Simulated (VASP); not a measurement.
# H23C2NO10 in VASP: notebook

The runs below take H23C2NO10 through single point, with LDA.

Everything below comes from runs of VASP 6.6.1. Logs are shortened: lines on timing, memory, paths and dates and some standing lists are left out, and cuts for length are marked.

### Step 1. The cell of the first run

The cell holds a disordered packing, 36 atoms: a = 7.523 Å, b = 7.523 Å, c = 7.523 Å, α = 90.00°, β = 90.00°, γ = 90.00°.

### Step 2. Single point, LDA

Input file INCAR:

```
SYSTEM = H23C2NO10
PREC = Accurate
ENCUT = 520
EDIFF = 1E-6
ISMEAR = -1
SIGMA = 0.02
LREAL = Auto
LASPH = .True.
NELM = 120
ALGO = Normal
ISIF = 2
LWAVE = .False.
LCHARG = .False.
NBANDS = 72
GGA_COMPAT = .False.
```

Input file KPOINTS:

```
Automatic mesh
0
Gamma
  1 1 1
  0 0 0
```

Input file POSCAR:

```
H23C2NO10
1.0
    7.5225990000      0.0000000000      0.0000000000
    0.0000000000      7.5225990000      0.0000000000
    0.0000000000      0.0000000000      7.5225990000
O H C N
10 23 2 1
Direct
    0.0073245962      1.0626114724      0.7797438093
    0.6364289789      0.9372159808      0.5758515109
    0.3948369440     -0.0833887331      0.1756174960
    0.7020711858      0.1950522685      0.0254433341
    0.2091032634      0.4095260162      0.1650227534
    0.2089703306      0.1288650372      0.4033712285
    0.2837848993      0.2699731835      0.8472337818
    0.9045012236      0.8997821099      0.1711509546
    0.7900992729      0.5695239106      0.9735465097
    0.8940792936      0.2331640966      0.5107410351
   -0.0754393528      1.1079149640      0.6783028047
    0.0419137056      0.9422408399      0.7623030285
    0.7262649518      0.9615293863      0.6745142204
    0.5841465164      0.8281978077      0.6188552653
    0.3174833591     -0.1471034147      0.0818600061
    0.4751150500     -0.0100895980      0.1131789691
    0.8052934897      0.1752452842     -0.0553133299
    0.6089650665      0.2039720581     -0.0641799463
    0.2733629694      0.3601414883      0.0462340210
    0.0938106630      0.4563316481      0.1268444589
    0.2612926729      0.2141281225      0.3271741588
    0.2720070550      0.0193151330      0.3750299597
    0.3464494120      0.3420094571      0.7574376888
    0.1618988331      0.2267301500      0.8279452354
    0.9626726082      0.9566108734      0.2738282341
    0.8140803464      0.9820143278      0.1223380377
    0.8147184238      0.5915375790      0.8540266469
    0.7341877455      0.4434371685      0.9588175576
    0.8122059942      0.1828756258      0.4363917311
    1.0285673874      0.2018717201      0.4737325491
    0.4150560199      0.5732726150      0.2161885806
    0.6393535000      0.5788292052      0.2515619934
    0.5231702501      0.3573366067      0.2664238782
    0.5151676967      0.5050515121      0.3105176815
    0.5056364164      0.5415681469      0.4883418616
    0.4982054739      0.5830564676      0.6310053214
```

Potentials or basis: VASP PAW LDA potentials, release 64 (O, H, C, N).

Command:

```console
> cat potpaw_LDA.64/O/POTCAR potpaw_LDA.64/H/POTCAR potpaw_LDA.64/C/POTCAR potpaw_LDA.64/N/POTCAR > POTCAR
> mpirun -np 1 vasp_gam > vasp.out
```

OUTCAR:

```text
SYSTEM = H23C2NO10
   PREC = Accurate
   ENCUT = 520
   EDIFF = 1E-6
   ISMEAR = -1
   LREAL = Auto
   LASPH = .True.
   NELM = 120
   ISIF = 2

 ion  position               nearest neighbor table
   1  0.007  0.063  0.780-  12 0.95  11 1.04
   2  0.636  0.937  0.576-  14 0.97  13 1.02
   3  0.395  0.917  0.176-  16 0.94  15 1.03
   4  0.702  0.195  0.025-  18 0.97  17 1.00
   5  0.209  0.410  0.165-  20 0.98  19 1.08
   6  0.209  0.129  0.403-  21 0.95  22 0.97
   7  0.284  0.270  0.847-  24 0.98  23 0.99
   8  0.905  0.900  0.171-  25 0.99  26 0.99
   9  0.790  0.570  0.974-  27 0.93  28 1.04
  10  0.894  0.233  0.511-  29 0.91  30 1.08
  11  0.925  0.108  0.678-   1 1.04
  12  0.042  0.942  0.762-   1 0.95
  13  0.726  0.962  0.675-   2 1.02
  14  0.584  0.828  0.619-   2 0.97
  15  0.317  0.853  0.082-   3 1.03
  16  0.475  0.990  0.113-   3 0.94
[... 15 lines left out ...]
  32  0.639  0.579  0.252-  34 1.17
  33  0.523  0.357  0.266-  34 1.16
  34  0.515  0.505  0.311-  31 1.16  33 1.16  32 1.17  35 1.37
  35  0.506  0.542  0.488-  36 1.12  34 1.37
  36  0.498  0.583  0.631-  35 1.12

  LATTYP: Found a simple cubic cell.
 ALAT       =     7.5225990000

  Lattice vectors:

 A1 = (   7.5225990000,   0.0000000000,   0.0000000000)
 A2 = (   0.0000000000,   7.5225990000,   0.0000000000)
 A3 = (   0.0000000000,   0.0000000000,   7.5225990000)

Analysis of symmetry for initial positions (statically):
=====================================================================
 Subroutine PRICEL returns:
 Original cell was already a primitive cell.

 Routine SETGRP: Setting up the symmetry group for a
 simple cubic supercell.

 Subroutine GETGRP returns: Found  1 space group operations
 (whereof  1 operations were pure point group operations)
 out of a pool of 48 trial point group operations.

The static configuration has the point symmetry C_1 .

Analysis of symmetry for dynamics (positions and initial velocities):
=====================================================================
 Subroutine PRICEL returns:
 Original cell was already a primitive cell.

 Routine SETGRP: Setting up the symmetry group for a
 simple cubic supercell.

 Subroutine GETGRP returns: Found  1 space group operations
 (whereof  1 operations were pure point group operations)
 out of a pool of 48 trial point group operations.

The dynamic configuration has the point symmetry C_1 .

 Subroutine INISYM returns: Found  1 space group operations
 (whereof  1 operations are pure point group operations),
 and found     1 'primitive' translations

----------------------------------------------------------------------------------------

                                     Primitive cell

  volume of cell :     425.7001

  direct lattice vectors                    reciprocal lattice vectors
     7.522599000  0.000000000  0.000000000     0.132932780  0.000000000  0.000000000
     0.000000000  7.522599000  0.000000000     0.000000000  0.132932780  0.000000000
     0.000000000  0.000000000  7.522599000     0.000000000  0.000000000  0.132932780

  length of vectors
     7.522599000  7.522599000  7.522599000     0.132932780  0.132932780  0.132932780

  position of ions in fractional coordinates (direct lattice)
     0.007324596  0.062611472  0.779743809
     0.636428979  0.937215981  0.575851511
     0.394836944  0.916611267  0.175617496
     0.702071186  0.195052268  0.025443334
     0.209103263  0.409526016  0.165022753
     0.208970331  0.128865037  0.403371228
[... 28 lines left out ...]
     0.505636416  0.541568147  0.488341862
     0.498205474  0.583056468  0.631005321

  ion indices of the primitive-cell ions
   primitive index   ion index
                 1           1
                 2           2
                 3           3
                 4           4
                 5           5
                 6           6
[... 28 lines left out ...]
                35          35
                36          36

----------------------------------------------------------------------------------------

 KPOINTS: Automatic mesh

Automatic generation of k-mesh.
 Grid dimensions read from file:
 generate k-points for:    1    1    1

 Generating k-lattice:

  Cartesian coordinates                     Fractional coordinates (reciprocal lattice)
     0.132932780  0.000000000  0.000000000     1.000000000  0.000000000  0.000000000
     0.000000000  0.132932780  0.000000000     0.000000000  1.000000000  0.000000000
     0.000000000  0.000000000  0.132932780     0.000000000  0.000000000  1.000000000

  Length of vectors
     0.132932780  0.132932780  0.132932780

  Shift w.r.t. Gamma in fractional coordinates (k-lattice)
     0.000000000  0.000000000  0.000000000

 Subroutine IBZKPT returns following result:
 ===========================================

 Found      1 irreducible k-points:

 Following reciprocal coordinates:
            Coordinates               Weight
  0.000000  0.000000  0.000000      1.000000
   k-points           NKPTS =      1   k-points in BZ     NKDIM =      1   number of bands    NBANDS=     72
   number of dos      NEDOS =    301   number of ions     NIONS =     36
   total plane-waves  NPLWV = 175616
   dimension x,y,z NGX =    56 NGY =   56 NGZ =   56
   dimension x,y,z NGXF=   112 NGYF=  112 NGZF=  112
   ions per type =              10  23   2   1
   NGX,Y,Z   is equivalent  to a cutoff of  12.38, 12.38, 12.38 a.u.
   NGXF,Y,Z  is equivalent  to a cutoff of  24.75, 24.75, 24.75 a.u.
 SYSTEM =  H23C2NO10
   PREC   = accura    normal or accurate (medium, high low for compatibility)
   ISTART =      0    job   : 0-new  1-cont  2-samecut
   ICHARG =      2    charge: 1-file 2-atom 10-const
   ISPIN  =      1    spin polarized calculation?
   LNONCOLLINEAR =      F non collinear calculations
   LSORBIT =      F    spin-orbit coupling
   LASPH  =      T    aspherical Exc in radial PAW
   ENCUT  =  520.0 eV  38.22 Ry    6.18 a.u.  13.99 13.99 13.99*2*pi/ulx,y,z
   NELM   =    120;   NELMIN=  2; NELMDL= -5     # of ELM steps
   EDIFF  = 0.1E-05   stopping-criterion for ELM
   LREAL  =      T    real-space projection
   EDIFFG = 0.1E-04   stopping-criterion for IOM
   NSW    =      0    number of steps for IOM
   IBRION =     -1    ionic relax: 0-MD 1-quasi-New 2-CG
   NFREE  =      0    steps in history (QN), initial steepest desc. (CG)
   ISIF   =      2    stress and relaxation
   ISYM   =      2    0-nonsym 1-usesym 2-fastsym
   POTIM  = 0.5000    time-step for ionic-motion
   TEBEG  =    0.0;   TEEND  =   0.0 temperature during run
   PSTRESS=    0.0 pullay stress
   NELECT =      96.0000    total number of electrons
   NUPDOWN=      -1.0000    fix difference up-down
   EMIN   =  10.00;   EMAX   =-10.00  energy-range for DOS
   EFERMI =   0.00;   METHOD = LEGACY
   ISMEAR =    -1;   SIGMA  =   0.02  broadening in eV -4-tet -1-fermi 0-gaus
   EFERMI_NEDOS =   21; number of points for ismear=-14 and -15
   IALGO  =     38    algorithm
   IMIX   =      4    mixing-type and parameters
     AMIX     =   0.40;   BMIX     =  1.00
     AMIX_MAG =   1.60;   BMIX_MAG =  1.00
  volume/ion in A,a.u.               =      11.83        79.80
  Fermi-wavevector in a.u.,A,eV,Ry     =   0.996469  1.883054 13.509924  0.992951
  Thomas-Fermi vector in A             =   2.128560
   LORBIT       =      0    0 simple, 1 ext, 2 COOP (PROOUT), +10 PAW based schemes
   GGA     = CA    functional components
   LHFCALC =     F    Hartree Fock is set to
   AEXX    =    0.0000 exact exchange contribution
   IVDW    =     0    specifies the selected vdW correction
   LEPSILON=     F    determine dielectric tensor
   LRPA    =     F    only Hartree local field effects (RPA)
 non-spin polarized calculation
  energy-cutoff  :      520.00
  volume of cell :      425.70
 maximum number of plane-waves:      5730
 NGX is ok and might be reduce to    54

 number of electron      95.9999991 magnetization

 Free energy of the ion-electron system (eV)
  ---------------------------------------------------
  ext. energy  EPLUGINS =         0.00000000
  ---------------------------------------------------
  free energy    TOTEN  =      -190.75301621 eV

  energy without entropy =     -190.75301621  energy(sigma->0) =     -190.75301621

 E-fermi :  -3.1983     XC(G=0):  -6.8181

 val. band max:       -3.7590801302   @ k =   0.0000   0.0000   0.0000
 cond. band min:       0.0150381256   @ k =   0.0000   0.0000   0.0000
 fundamental gap:      3.7741182558
 Fermi energy:        -3.1982620357

 k-point     1 :       0.0000    0.0000    0.0000
  band No.  band energies     occupation
      1     -23.6046      2.00000
      2     -22.8945      2.00000
      3     -22.6662      2.00000
      4     -22.3926      2.00000
      5     -22.2544      2.00000
      6     -22.0096      2.00000
[... 52 lines left out ...]
     59       4.2647      0.00000
     60       4.5135      0.00000
 [bands above 60 left out]

------------------------ aborting loop because EDIFF is reached ----------------------------------------

  FORCE on cell =-STRESS in cart. coord.  units (eV):
  Direction    XX          YY          ZZ          XY          YZ          ZX
  --------------------------------------------------------------------------------------
  -------------------------------------------------------------------------------------
  Total       -4.5534087     -3.2098517      5.5216315      1.9080883      0.5453640     -0.5019816
  in kB      -17.1373427    -12.0806921     20.7813743      7.1813373      2.0525480     -1.8892728
  external PRESSURE =      -2.8122202 kB  Pullay stress =       0.0000000 kB

 VOLUME and BASIS-vectors are now :
 -----------------------------------------------------------------------------
  energy-cutoff  :      520.00
  volume of cell :      425.70
      direct lattice vectors                 reciprocal lattice vectors
     7.522599000  0.000000000  0.000000000     0.132932780  0.000000000  0.000000000
     0.000000000  7.522599000  0.000000000     0.000000000  0.132932780  0.000000000
     0.000000000  0.000000000  7.522599000     0.000000000  0.000000000  0.132932780

 POSITION                                       TOTAL-FORCE (eV/Angst)
 -----------------------------------------------------------------------------------
      0.05510      0.47100      5.86570        -1.566074      1.758703      0.360553
      4.78760      7.05030      4.33190         1.738886      1.245511      1.311797
      2.97020      6.89530      1.32110        -2.546667     -2.268847     -0.358371
      5.28140      1.46730      0.19140         0.385881      0.024692     -0.745793
      1.57300      3.08070      1.24140         0.960092     -0.770197     -1.634625
      1.57200      0.96940      3.03440        -1.001249     -0.835940      1.681087
[... 28 lines left out ...]
      3.80370      4.07400      3.67360        -0.185222     -1.159654     -4.125745
      3.74780      4.38610      4.74680        -0.335999      1.388334      5.822770
 -----------------------------------------------------------------------------------
    total drift:                               -0.001802      0.002682     -0.000011

  FREE ENERGIE OF THE ION-ELECTRON SYSTEM (eV)
  ---------------------------------------------------
  free  energy   TOTEN  =      -190.7530162054 eV

  energy  without entropy=     -190.7530162054  energy(sigma->0) =     -190.75301621
```

Run time: 48 s. Hardware: 1 thread of Intel Xeon 8481C, shared host; peak memory 0.32 GiB.

What came out:

```yaml
Free_energy: -190.7530 eV
Pressure: -0.3 GPa
Largest_force: 5.995 eV/Å
Band_gap_on_the_k_mesh: 3.77 eV
```

Forces in eV/Å, atoms in the order of the input:
```
O   -1.566  1.759  0.361
O    1.739  1.246  1.312
O   -2.547 -2.269 -0.358
O    0.386  0.025 -0.746
O    0.960 -0.770 -1.635
O   -1.001 -0.836  1.681
O    1.720  0.587  1.205
O    0.062  0.072  0.050
O   -1.276 -2.902  1.770
O    3.934  1.167  2.730
H    1.029  0.139 -0.186
H    0.308 -1.109 -0.133
H   -1.035 -0.151 -1.268
H   -0.681 -1.100  0.087
H    1.231  1.198  1.522
H    1.292  1.036 -1.002
H    0.435 -0.294  0.432
H   -0.937 -0.091 -0.109
H   -1.560  0.658  1.215
H   -0.151 -0.106 -0.120
H    0.234  1.837 -1.539
H    0.275 -0.609 -0.262
H   -0.881 -0.119 -0.152
H   -0.231 -0.508 -0.934
H   -0.278  0.132 -0.433
H    0.378 -0.133  0.479
H    0.591  0.948 -2.465
H    0.825  1.815  0.903
H   -2.392 -1.680 -2.530
H   -1.600 -0.002 -0.216
H    0.258 -0.792  1.527
H   -0.720 -1.009  0.794
H    0.022  1.514  0.762
C    1.698  0.117 -4.439
C   -0.185 -1.160 -4.126
N   -0.336  1.388  5.823
```

Levels at points of the mesh, in eV from the valence-band top:
```csv
k point,band 44,band 45,band 46,band 47,band 48,band 49,band 50,band 51,band 52,band 53
"(0.00, 0.00, 0.00)",-0.74,-0.61,-0.57,-0.11,0.00,3.77,5.51,5.77,6.36,6.47
```

Caveat: the k points lie up to 0.84 Å⁻¹ apart.

### Step 3. Single point, LDA

Input file INCAR:

```
ALGO = Normal
EDIFF = 1E-6
ENCUT = 520
GGA_COMPAT = False
ISIF = 2
ISMEAR = -1
LASPH = True
LCHARG = False
LREAL = Auto
LWAVE = False
NBANDS = 72
NELM = 120
PREC = Accurate
SIGMA = 0.02
```

Input file KPOINTS:

```
k-points
0
Gamma
  1 1 1
```

Input file POSCAR:

```
H23C2NO10
1.0
    7.5225990000      0.0000000000      0.0000000000
    0.0000000000      7.5225990000      0.0000000000
    0.0000000000      0.0000000000      7.5225990000
O H C N
10 23 2 1
Direct
   -0.0140244083      1.0260682511      0.8401351714
    0.6918885348      0.8885359967      0.6040731401
    0.4565044608      0.0430436343      0.1715098731
    0.7148460260      0.2064579011      0.0141174613
    0.1855209882      0.4076915438      0.1453885818
    0.2408077315      0.1653550854      0.4512934958
    0.3211257173      0.2751043888      0.8606334061
    0.8363200006      0.9226864279      0.1748730725
    0.8171510937      0.5537447895      0.9289076820
    0.8749901464      0.1838726217      0.5366230474
   -0.0633025900      1.0841997560      0.7340681060
    0.0507404422      0.9210912346      0.7986335574
    0.6560631505      0.8581741497      0.7245368256
    0.6389547017      0.7821631859      0.5558584207
    0.4406588733     -0.0214819373      0.0599925637
    0.5345492961      0.1344880938      0.1181240686
    0.7786404672      0.1147608692      0.0869513316
    0.7586074972      0.2062452086     -0.1078217781
    0.2713423911      0.3647675491      0.0544758534
    0.0858346962      0.3913939850      0.0773535848
    0.1827028132      0.2550182457      0.3720256789
    0.2553638709      0.0697099500      0.3535214359
    0.4123840710      0.3391514023      0.7971048304
    0.2196315396      0.2372185464      0.7848617213
    0.7919204520      0.8063436586      0.1387951159
    0.9321113620      0.9391966792      0.0862866677
    0.7207482414      0.5785766329      0.8567517689
    0.8062638990      0.4293064139      0.9868796675
    0.8080319049      0.0733921880      0.5030442271
    1.0016484994      0.1866243302      0.4913195559
    0.5243134720      0.5708266518      0.2587669501
    0.7303592814      0.4922633787      0.3394704410
    0.5097307460      0.3475660473      0.3096137385
    0.5837477180      0.4782788502      0.3381278199
    0.5423258637      0.5175870733      0.5240874863
    0.5244862846      0.5425651427      0.6728126808
```

Potentials or basis: VASP PAW LDA potentials, release 64 (O, H, C, N).

Command:

```console
> cat potpaw_LDA.64/O/POTCAR potpaw_LDA.64/H/POTCAR potpaw_LDA.64/C/POTCAR potpaw_LDA.64/N/POTCAR > POTCAR
> mpirun -np 1 vasp_gam > vasp.out
```

It took 57 s on 1 thread of Intel Xeon 8481C, shared host; peak memory 0.32 GiB.

It converged, with:

| Item | Value |
| --- | --- |
| Free energy | -191.3984 eV |
| Pressure | 0.3 GPa |
| Largest force | 4.483 eV/Å |
| Band gap on the k mesh | 4.22 eV |

Forces on the atoms (eV/Å):
```
O    0.746 -0.517  1.148
O   -0.065 -0.064  0.311
O   -0.387 -0.365 -0.174
O    0.064  1.232  0.293
O    2.687  0.363  2.438
O   -1.004 -0.755 -1.712
O   -0.778 -0.810  0.598
O    0.733  0.265 -0.113
O    2.970 -1.444  3.031
O    0.221  0.045  0.263
H   -0.320  0.396 -1.233
H   -0.177  0.160 -0.102
H    0.321  0.750  0.808
H   -0.178 -0.446 -1.196
H   -0.521 -0.363  0.103
H    0.211  0.490  0.148
H   -0.102 -0.477 -0.273
H    0.030 -0.505 -0.135
H    0.435 -0.337 -0.250
H   -3.443 -0.143 -1.739
H    0.738  0.425 -0.145
H    0.566  1.073  1.307
H    0.191  0.484 -0.854
H    0.792  0.177  0.110
H   -0.350 -0.347 -0.091
H    0.156  0.034 -0.103
H   -2.647 -0.011 -1.861
H   -0.619  1.514 -0.848
H    0.563  0.342  0.042
H   -0.757 -0.738  0.239
H   -1.292  2.321 -1.966
H   -0.120 -0.793 -0.664
H    1.210  0.626  0.111
C    0.072 -2.195  3.244
C    0.326 -0.805 -2.893
N   -0.273  0.418  2.160
```

Stress tensor (GPa, compression positive):
```
 1.14 -1.14  0.89
-1.14 -0.95  0.13
 0.89  0.13  0.85
```

Levels at points of the mesh, in eV from the valence-band top:
| k point | band 45 | band 46 | band 47 | band 48 | band 49 | band 50 | band 51 | band 52 |
| --- | --- | --- | --- | --- | --- | --- | --- | --- |
| (0.00, 0.00, 0.00) | -0.49 | -0.38 | -0.18 | 0.00 | 4.22 | 5.22 | 5.57 | 6.62 |

Caveat: the k points lie up to 0.84 Å⁻¹ apart.

(Part 1 of 2 ends here.)
